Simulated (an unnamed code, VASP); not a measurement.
## Zr6GeRu in VASP and in the unnamed code

```xyz
8
Lattice="5.4835 0.1561 -0.1626 0.1486 5.4830 0.1720 -0.1566 0.1738 5.4756" Properties=species:S:1:pos:R:3 pbc="T T T"
Zr   -0.0062    2.6719    4.2254
Zr    2.9649    1.4176   -0.0062
Zr    4.0670    0.1642    2.8100
Zr   -0.0016    2.9855    1.4212
Zr    2.6668    4.2217    0.0159
Zr    1.2596    0.1656    2.5026
Ge    2.7382    2.9055    2.7434
Ru    0.0000    0.0002   -0.0001
```

Change from the starting cell: cell x1, atoms moved at random (sigma 0.15 Å) and cell strained at random (1.5 %), then relaxed without symmetry.

Alike in both runs: functional PBE; k mesh 4 × 4 × 4; occupations gaussian, width 0.2 eV; no spin polarisation.

The unnamed code relaxed the structure, and its values are those at the end. VASP's run is a single point on that final structure, the one shown.

```csv
,VASP,unnamed code
version,VASP 6.6.1,unnamed code
potentials or method,"VASP PAW PBE potentials, release 64 (Zr_sv, Ge_d, Ru_pv)","scalar-relativistic, plane waves, PAW"
plane-wave cutoff (eV),620,420
valence electrons in the cell,100,102
```

```csv
,VASP,unnamed code,unnamed code less VASP
gap on the k mesh at the Fermi level (eV),none,none,-
pressure (GPa),0.0,-0.1,-0.09
rms of the force components (eV/Å),0.008,0.009,+0.0011
```

A gap of «none» marks a metal or a gap that the smearing closes. VASP's potentials hold 100 valence electrons a cell and the unnamed code's 102, so a difference there can come from the potentials and not from the codes.

Cost of the runs:

- unnamed code: 260 s of wall time on 1 thread of an Intel Xeon at 2.7 GHz, started by `dft run input.yaml --threads 1 --pin off --max-ram 2560MiB --backend cpu --events-out ev --progress --plain --runs-dir out`.

Each time is that of a single run on a host shared with other jobs, which can slow it. The unnamed code's time covers its whole relaxation, of 9 steps. The unnamed code was a development build.
